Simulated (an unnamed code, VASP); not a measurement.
GeW in VASP and in the unnamed code

```
CELL_PARAMETERS angstrom
0.00000 2.57761 2.57761
2.57761 0.00000 2.57761
2.57761 2.57761 0.00000
ATOMIC_POSITIONS crystal
Ge 0.50000 0.50000 0.50000
W 0.00000 0.00000 0.00000
```

Alike in both runs: functional PBEsol-based screened hybrid with 25 % exact exchange with a share of 0.25 of exact exchange and HFSCREEN = 0.207; k mesh 5 × 5 × 5; occupations fermi-dirac, width 0.05 eV; no spin polarisation.

|  | VASP | unnamed code |
| --- | --- | --- |
| version | VASP 6.6.1 | unnamed code |
| potentials or method | VASP PAW PBE potentials, release 64 (Ge_d, W_sv) | unnamed-code PAW |
| plane-wave cutoff (eV) | 520 | 420 |
| valence electrons in the cell | 28 | 28 |
| task | single point | band structure |

The unnamed code gave:

```
gap on the k mesh at the Fermi level (eV) : none
pressure (GPa)                            : -9.2
```

Task: Which values does VASP return?

Result: gap on the k mesh at the Fermi level (eV): none; pressure (GPa): -9.1.

VASP's potentials were made for PBE, not for PBEsol-based screened hybrid with 25 % exact exchange. A gap of «none» marks a metal or a gap that the smearing closes. The functional is the same, so the differences come from potentials, cutoffs and numerics.

The k mesh is coarse, so the values compare programs but aren't converged. Spin-orbit coupling is off throughout.

Run times:

- unnamed code: 45 s of wall time on 1 NVIDIA H100 GPU, with 2 threads of an AMD EPYC 7R13 (Zen 3).

Each run was timed once on a shared host, so it is rough. A time includes anything else that the run computed. The unnamed code was a development build. These times show the scale of the cost.
